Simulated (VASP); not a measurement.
A run of VASP 6.6.1 is set up as follows.

Contents of INCAR:

```
PREC = Accurate
ENCUT = 500
EDIFF = 1E-6
ISMEAR = 0
SIGMA = 0.01
LREAL = False
LASPH = True
NELM = 120
ALGO = Normal
ISIF = 2
LWAVE = False
LCHARG = True
GGA = CA
LELF = True
LVHAR = True
NBANDS = 20
GGA_COMPAT = False
```

KPOINTS

```
Automatic mesh
0
Gamma
  5 5 3
```

Contents of POSCAR:

```
SnSeS
1.0
    3.7602030000      0.0000000000      0.0000000000
   -1.8801010000      3.2564310000      0.0000000000
    0.0000000000      0.0000000000      6.3640250000
Sn Se S
1 1 1
Direct
    0.3333333333      0.6666666667      0.0076460000
    0.0000000000      0.0000000000      0.7577100000
    0.6666666667      0.3333333333      0.2346450000
```

Potentials or basis: VASP PAW LDA potentials, release 64 (Sn_d, Se, S).

Command:

```bash
$ cat potpaw_LDA.64/Sn_d/POTCAR potpaw_LDA.64/Se/POTCAR potpaw_LDA.64/S/POTCAR > POTCAR
$ mpirun -np 1 vasp_std > vasp.out
```

(1) What does it give for the largest force?

(2) What does it give for the band gap on the k mesh?

Answers

(1) 0.091 eV/Å.

(2) 0.95 eV (least direct gap 1.20 eV).

Caveat: spin-orbit coupling is left out, which moves the levels of the heavy elements; an odd mesh through Γ misses points on the zone boundary, where band edges can lie.

The LDA single point behind this (3 atoms in its input) took 19 s of wall time on one MPI rank of Intel Xeon Platinum 8488C (Sapphire Rapids). The host was shared with other jobs, which can slow a run.
